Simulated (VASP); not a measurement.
InSi8O16 (a cell with a defect): single point with PBE

The system is InSi8O16 (a cell with a defect).

```xyz
25
Lattice="-4.9930 -4.9930 0.0000 4.9930 -4.9930 0.0000 0.0000 0.0000 7.0050" Properties=species:S:1:pos:R:3 pbc="T T T"
Si    1.4161   -3.3816   -0.2707
Si    1.1207   -1.2956    1.9307
Si   -1.3336   -6.3813    3.6163
Si    4.1244   -4.0272    5.1570
Si   -3.5689   -3.7001    0.2469
Si    0.8612   -5.9476    1.6336
Si   -1.5733   -1.4720    3.3560
Si   -1.2414   -3.8275    5.3166
O     1.1501   -4.5895    0.7917
O    -2.8986   -6.5845    3.2038
O    -1.2094   -5.4112    4.9001
O     2.8287   -3.5613    5.9828
O    -0.6647   -7.8512    4.0020
O    -0.6116   -5.7690    2.2917
O     1.5374   -1.9725    0.5205
O     0.2774   -3.3266    5.6030
O    -3.7969   -4.6616    1.5817
O     1.8458   -6.2385    2.8758
O     3.8824   -5.5292    4.6333
O    -2.0329   -3.7473    6.7510
O    -1.8656   -2.9301    4.1392
O    -0.3151   -1.9350    2.3488
O     0.9835   -7.1704    0.5807
O     0.4766   -9.1739    6.0329
In    3.6701   -4.0348    1.8023
```

```json
{
  "Program": "VASP 6.6.1",
  "Task": "single point",
  "Functional": "PBE",
  "Potentials or basis": "VASP PAW PBE potentials, release 64 (Si, O, In_d)",
  "Cutoff": "520 eV",
  "k mesh": "1 × 1 × 1",
  "Occupations": "fermi-dirac, width 0.05 eV",
  "Spin": "collinear spin",
  "Starting moments": "[0.0, 0.0, 0.0, 0.0, 0.0, 0.0, 0.0, 0.0, 0.05, 0.0, 0.0, 0.0, 0.0, 0.0, 0.0, 0.0, 0.0, 0.0, 0.0, 0.0, 0.0, 0.0, 0.0, 0.0, 0.13] μB"
}
```

| Quantity | Value |
| --- | --- |
| Pressure | 4.2 GPa |
| Largest force | 0.120 eV/Å |
| Net moment | 1.00 μB per cell |
| Site moments | Si +0.00, +0.05, -0.00 (each value once); O -0.00, +0.00, +0.01, +0.05, +0.04 (each value once); In +0.25 μB |
| Valence electrons inside the program's atomic spheres | Si 1.63, 1.62, 1.64, 1.55 (each value once); O 5.25, 5.23, 5.24, 5.27, 5.20, 5.22 (each value once); In 11.39 |

Forces in eV/Å, atoms in the order of the input:
```
Si   0.046 -0.014  0.001
Si  -0.005  0.023 -0.013
Si  -0.009  0.007 -0.001
Si   0.022 -0.029  0.030
Si  -0.009 -0.011 -0.006
Si  -0.030  0.016 -0.046
Si  -0.014 -0.021 -0.024
Si   0.027 -0.007  0.010
O    0.014  0.019  0.015
O    0.005 -0.017 -0.016
O   -0.016  0.007 -0.018
O    0.002 -0.028  0.015
O   -0.015 -0.011  0.007
O   -0.012 -0.023 -0.006
O   -0.021  0.014 -0.013
O    0.001 -0.028 -0.016
O   -0.003  0.000 -0.007
O   -0.019  0.014  0.023
O   -0.009 -0.009  0.001
O    0.015 -0.004 -0.030
O    0.005  0.004 -0.021
O   -0.014 -0.004  0.000
O    0.069  0.026 -0.004
O   -0.027  0.001  0.026
In  -0.004  0.076  0.093
```

Stress tensor (GPa, compression positive):
```
5.90 0.02 0.66
0.02 2.62 2.22
0.66 2.22 3.99
```

Levels at points of the mesh, in eV from the Fermi level:
Spin up:
```csv
k point,band 68,band 69,band 70,band 71,band 72,band 73,band 74,band 75
"(0.00, 0.00, 0.00)",-5.42,-5.41,-4.30,-0.48,0.88,0.90,1.52,2.97
```
Spin down:
```csv
k point,band 68,band 69,band 70,band 71,band 72,band 73
"(0.00, 0.00, 0.00)",-5.39,-5.39,-3.99,0.48,0.91,1.07
```

Run time: 2.4 min on 1 thread of Intel Xeon 8481C, with other jobs on the host, peak memory 0.49 GiB.

Caveat: the k points lie up to 0.90 Å⁻¹ apart, too coarse for converged energies, forces and pressures; spin-orbit coupling is left out, which moves the levels of the heavy elements.
